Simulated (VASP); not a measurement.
Input of a VASP 6.6.1 run:

The input INCAR:

```
SYSTEM = CdHg2O3
ALGO = Normal
EDIFF = 1E-6
ENCUT = 700
GGA = PE
GGA_COMPAT = .FALSE.
ISIF = 2
ISMEAR = 0
LASPH = .TRUE.
LCHARG = .FALSE.
LREAL = .FALSE.
LWAVE = .FALSE.
NBANDS = 48
NELM = 120
PREC = Accurate
SIGMA = 0.02
```

Contents of KPOINTS:

```
k-points
0
G
  10 10 4
  0 0 0
```

The input POSCAR:

```
CdHg2O3
1.0
    3.0880853000     -1.7936489000      0.0000000000
    3.0880853000      1.7936489000      0.0000000000
   -1.9444395000      0.0000000000      9.1309640000
Cd Hg O
1 2 3
Direct
    0.1812460000      0.8187540000      0.0000000000
    0.7827980000      0.9234460000      0.3228190000
    0.0765540000      0.2172020000      0.6771810000
    0.4489320000      0.1169310000      0.8713000000
    0.8830690000      0.5510680000      0.1287000000
    0.6274010000      0.3725990000      0.5000000000
```

Potentials or basis: VASP PAW PBE potentials, release 64 (Cd_sv_GW, Hg_sv_GW, O).

Run with:

```console
$ cat potpaw_PBE.64/Cd_sv_GW/POTCAR potpaw_PBE.64/Hg_sv_GW/POTCAR potpaw_PBE.64/O/POTCAR > POTCAR
$ mpirun -np 1 vasp_std > vasp.out
```

Problem. Predict the pressure.

Solution. -0.1 GPa.

Problem. Estimate the largest force.

Solution. 0.045 eV/Å.

Forces on the atoms (eV/Å):
```
Cd   0.000  0.006  0.000
Hg  -0.005 -0.002  0.004
Hg   0.005 -0.002 -0.004
O    0.013 -0.022  0.037
O   -0.013 -0.022 -0.037
O    0.000  0.042  0.000
```

Cost: the PBE single point behind this (6 atoms in its input) took 8.1 min of wall time on one MPI rank of Intel Xeon 6975P-C (Granite Rapids). The host was shared, so the time is rough.
